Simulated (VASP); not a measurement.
Set up this calculation in VASP 6.6.1, as the native input.

```yaml
Task: single point
Functional: LDA
Potentials_or_basis: VASP PAW LDA potentials, release 64 (Al, Si)
Cutoff: 400 eV
k_mesh: 2 × 2 × 2
Occupations: methfessel-paxton, width 0.1 eV
Spin: no spin polarisation
Dipole_correction: no
Further_INCAR_settings: LREAL = Auto; ALGO = Normal; EDIFF = 1e-06; NBANDS = 80
```

The structure of Al36Si (a cell with a defect) lies in POSCAR:

```
Al36Si
1.0
    0.0000000000      6.0583944000      6.0583944000
    6.0583944000      0.0000000000      6.0583944000
    8.0778592000      8.0778592000      0.0000000000
Al Si
36 1
Direct
   -0.0067455800     -0.0054642600      0.0004590300
   -0.0009411000      0.0001933100      0.2507656600
   -0.0008894300     -0.0017136000      0.4952478100
   -0.0023088500     -0.0003257400      0.7439533300
   -0.0028063000      0.3282234300      0.0019460700
   -0.0083675500      0.3369611000      0.2508922000
    0.0022928600      0.3295232300      0.5006398800
    0.0001102400      0.3268259600      0.7507943800
    0.0290791600      0.6584935000     -0.0210584400
    0.0131116900      0.6649500100      0.2489407800
   -0.0113292500      0.6632731700      0.5033215700
   -0.0211945800      0.6567941000      0.7641357600
    0.3266327900     -0.0023824000      0.0027313400
    0.3354504600     -0.0053992600      0.2499353000
    0.3293014600      0.0019220000      0.5005722400
    0.3255374700      0.0002670700      0.7510418600
    0.3280532400      0.3296627700      0.0058310100
    0.3305188800      0.3319524900      0.2492263400
    0.3291397400      0.3287264900      0.5044313600
    0.3277751200      0.3286078900      0.7577077700
    0.3345407100      0.6676861700     -0.0029403000
    0.3203290000      0.6726192600      0.2456243100
    0.2776348000      0.6848247100      0.5373564700
    0.3418472200      0.6681809300      0.7479469300
    0.6570009600      0.0304261800     -0.0212821300
    0.6632973000      0.0131135900      0.2496855700
    0.6628305300     -0.0108770100      0.5036184200
    0.6548890500     -0.0232142500      0.7661023600
    0.6665348100      0.3354235500     -0.0031877600
    0.6719713900      0.3197605700      0.2434596300
    0.6860575400      0.2743291200      0.5418458600
    0.6665218700      0.3442132400      0.7491418200
    0.6589712200      0.6589827400      0.0074197300
    0.7317313000      0.7337067800      0.1853761800
    0.6640603100      0.6641817000      0.4880331000
    0.6632785500      0.6640228600      0.7488416700
    0.5505039500      0.5422458100      0.3717953400
```

These files were run (other wordings do the same):

INCAR

```
SYSTEM = Al36Si
PREC = Accurate
ENCUT = 400
EDIFF = 1E-6
ISMEAR = 1
SIGMA = 0.1
LREAL = Auto
LASPH = .TRUE.
NELM = 120
ALGO = Normal
ISIF = 2
LWAVE = .FALSE.
LCHARG = .TRUE.
LELF = .TRUE.
LVHAR = .TRUE.
NBANDS = 80
GGA_COMPAT = .FALSE.
```

KPOINTS

```
Automatic mesh
0
G
  2 2 2
  0 0 0
```

Potentials or basis: VASP PAW LDA potentials, release 64 (Al, Si).

The run is started by

```console
$ cat potpaw_LDA.64/Al/POTCAR potpaw_LDA.64/Si/POTCAR > POTCAR
$ mpirun -np 1 vasp_std > vasp.out
```

Results of the run:

| Item | Value |
| --- | --- |
| Pressure | 1.4 GPa |
| Largest force | 0.036 eV/Å |
| Band gap on the k mesh | zero (bands 56 and 57 overlap by 0.69 eV) |

Caveat: the k points lie up to 0.45 Å⁻¹ apart, too coarse for converged energies and pressures of a metal.

Wall time 9.3 min on 1 thread of Oxide Virtual Turin-like Processor, on a shared host, peak memory 0.45 GiB.
